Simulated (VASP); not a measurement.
Here is a VASP 6.6.1 calculation.

Contents of INCAR:

```
SYSTEM = Sr
PREC = Accurate
ENCUT = 500
EDIFF = 1E-6
ISMEAR = -1
SIGMA = 0.1
LREAL = .False.
LASPH = .True.
NELM = 120
ALGO = Normal
ISIF = 2
LWAVE = .False.
LCHARG = .False.
NBANDS = 11
GGA_COMPAT = .False.
```

The input KPOINTS:

```
regular mesh
0
Gamma
  10 10 10
  0 0 0
```

File POSCAR:

```
Sr
1.0
    3.5680833213      0.0000000000      0.0000000000
    0.0000000000      3.5680833213      0.0000000000
    0.0000000000      0.0000000000      3.5680833213
Sr
1
Direct
    0.0000000000      0.0000000000      0.0000000000
```

Potentials or basis: VASP PAW LDA potentials, release 64 (Sr_sv).

Run with:

```sh
$ cat potpaw_LDA.64/Sr_sv/POTCAR > POTCAR
$ mpirun -np 1 vasp_std > vasp.out
```

Q: Estimate the band gap on the k mesh.

A: Zero (bands 5 and 6 overlap by 0.50 eV).

Q: Predict the pressure.

A: 0.7 GPa.

Cost: the LDA single point behind this took 11 s (wall time) on one MPI rank of Intel Xeon 8481C. The host was shared with other jobs.
